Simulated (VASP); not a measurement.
**Ni: relaxation of cell and atoms with revPBE**

Crystal: Ni.

```
Ni
1.0
     0.00000    1.76194    1.76194
     1.76194    0.00000    1.76194
     1.76194    1.76194    0.00000
Ni
1
Cartesian
  0.0000 0.0000 0.0000
```

```
Program                : VASP 6.6.1
Task                   : relaxation of cell and atoms
Functional             : revPBE
Potentials or basis    : VASP PAW PBE potentials, release 64 (Ni)
Cutoff                 : 600 eV
k mesh                 : 15 × 15 × 15
Occupations            : fermi-dirac, width 0.1 eV
Spin                   : no spin polarisation
Dipole correction      : no
Further INCAR settings : ALGO = Normal; EDIFF = 1e-06; IBRION = 2; EDIFFG = -0.01; NSW = 80; ISIF = 3
```

```
Relaxed volume                         : 11.08 Å³/atom
Relaxed cell                           : a = 2.503 Å, b = 2.503 Å, c = 2.503 Å, α = 60.00°, β = 60.00°, γ = 60.00°
Space group after relaxing (to 0.05 Å) : Fm-3m (No. 225)
Energy gained by relaxing              : 1.1 meV/atom
Ionic steps                            : 3
Pressure after relaxing                : 0.0 GPa
Band gap on the k mesh                 : zero (band 5 reaches 9.18 eV, above the bottom of band 6 at 8.26 eV)
```

The path:
```csv
step,energy change (eV),largest force (eV/Å),pressure (GPa),volume (Å³)
1,0.0000,0.0000,2.48,10.94
2,-0.0003,0.0000,-2.05,11.21
3,-0.0011,0.0000,0.02,11.08
```

Final structure:
```
Ni
1.0
     0.00000    1.76955    1.76955
     1.76955    0.00000    1.76955
     1.76955    1.76955    0.00000
Ni
1
Direct
  0.00000 0.00000 0.00000
```

Levels at points of the mesh, in eV from the Fermi level:
```csv
k point,band 1,band 2,band 3,band 4,band 5,band 6,band 7,band 8,band 9
"(0.00, 0.00, 0.00)",-8.73,-1.82,-1.82,-1.82,-0.76,-0.76,23.61,27.45,27.45
```

Run time: 19 s on 1 thread of Intel(R) Xeon(R) Platinum 8375C CPU @ 2.90GHz (Ice Lake), on a shared host, peak memory 0.14 GiB.

Caveat: the PAW data sets were made with another functional, which shifts forces and pressure a little; the run has no spin polarisation. Spin polarisation is off, so any magnetic state and its effect on volume and gap are missing.
